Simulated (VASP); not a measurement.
A run of VASP 6.6.1 is set up as follows.

INCAR

```
SYSTEM = MnO
  PREC = Accurate
  ENCUT = 600
  EDIFF = 1E-7
  ISMEAR = 0
  SIGMA = 0.05
  LREAL = .False.
  LASPH = .True.
  NELM = 150
  ALGO = Normal
  ISIF = 4
  LWAVE = .False.
  LCHARG = .False.
  ISPIN = 2
  MAGMOM = 4.35 -4.35 0 0
  LORBIT = 11
  LMAXMIX = 4
  GGA = PE
  IBRION = 2
  NSW = 60
  EDIFFG = -0.01
  KPAR = 4
```

Contents of KPOINTS:

```
regular mesh
0
Gamma
  12 12 8
  0 0 0
```

File POSCAR:

```
MnO
1.0
    3.0573051635      0.0000000000      0.0000000000
   -1.5286525817      2.6477039387      0.0000000000
    0.0000000000      0.0000000000      5.2639874498
Mn O
2 2
Direct
    0.0000000000      0.0000000000      0.0000000000
    0.0000000000      0.0000000000      0.5000000000
    0.3333333333      0.6666666667      0.2499993605
    0.6666666667      0.3333333333      0.7500006395
```

Potentials or basis: VASP PAW PBE potentials, release 64 (Mn_pv, O).

Command:

```sh
$ cat potpaw_PBE.64/Mn_pv/POTCAR potpaw_PBE.64/O/POTCAR > POTCAR
$ mpirun -np 4 vasp_std > vasp.out
```

Task: What does it give for the band gap on the k mesh?

Result: 0.76 eV.

Task: Estimate the site moments.

Result: Mn +4.20, -4.20; O +0.00 μB.

Stress tensor (GPa, compression positive):
```
2.88 0.00 0.00
0.00 2.88 0.00
0.00 0.00 2.80
```

A k mesh can miss the band edges.

The PBE cell relaxation behind this (4 atoms in its input) needed 2.2 min (wall time) on 4 MPI ranks of virtual AMD Turin. The host was shared with other jobs.
